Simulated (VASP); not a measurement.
Here is a VASP 6.6.1 calculation.

Contents of INCAR:

```
SYSTEM = MgCdSe2
PREC = Accurate ; ENCUT = 600
EDIFF = 1E-6 ; ISMEAR = 0
SIGMA = 0.01 ; LREAL = .FALSE.
LASPH = .TRUE. ; NELM = 120
ALGO = Normal ; ISIF = 2
LWAVE = .FALSE. ; LCHARG = .FALSE.
GGA = PS ; NBANDS = 21
GGA_COMPAT = .FALSE.
```

KPOINTS

```
regular mesh
0
G
  4 4 4
  0 0 0
```

File POSCAR:

```
MgCdSe2
1.0
    1.9756470079      1.1406403318      6.4511070703
   -1.9756470079      1.1406403318      6.4511070703
    0.0000000000     -2.2812806636      6.4511070703
Mg Cd Se
1 1 2
Direct
    1.0000000000      0.0000000000      0.0000000000
    0.5000000000      0.5000000000      0.5000000000
    0.2533357354      0.2533357354      0.2533357354
    0.7466642646      0.7466642646      0.7466642646
```

Potentials or basis: VASP PAW PBE potentials, release 64 (Mg, Cd, Se).

The run is started by

```bash
$ cat potpaw_PBE.64/Mg/POTCAR potpaw_PBE.64/Cd/POTCAR potpaw_PBE.64/Se/POTCAR > POTCAR
$ mpirun -np 1 vasp_std > vasp.out
```

**Question.** What does it give for the largest force?

**Answer.** 0.032 eV/Å.

**Question.** Estimate the pressure.

**Answer.** -1.1 GPa.

**Question.** Predict the band gap on the k mesh.

**Answer.** 0.51 eV (least direct gap 0.73 eV).

Stress tensor (GPa, compression positive):
```
-0.79  0.00  0.00
 0.00 -0.79  0.00
 0.00  0.00 -1.61
```

Caveat: the k points lie up to 0.47 Å⁻¹ apart; semilocal functionals underestimate gaps, and a narrow one can read as zero; the PAW data sets were made with another functional, which shifts forces and pressure a little. A k mesh can miss the band edges.

Run time: the PBEsol single point behind this (4 atoms in its input) needed 2.3 min on one MPI rank of Intel Xeon (Emerald Rapids). The host was shared with other jobs, which can slow a run.
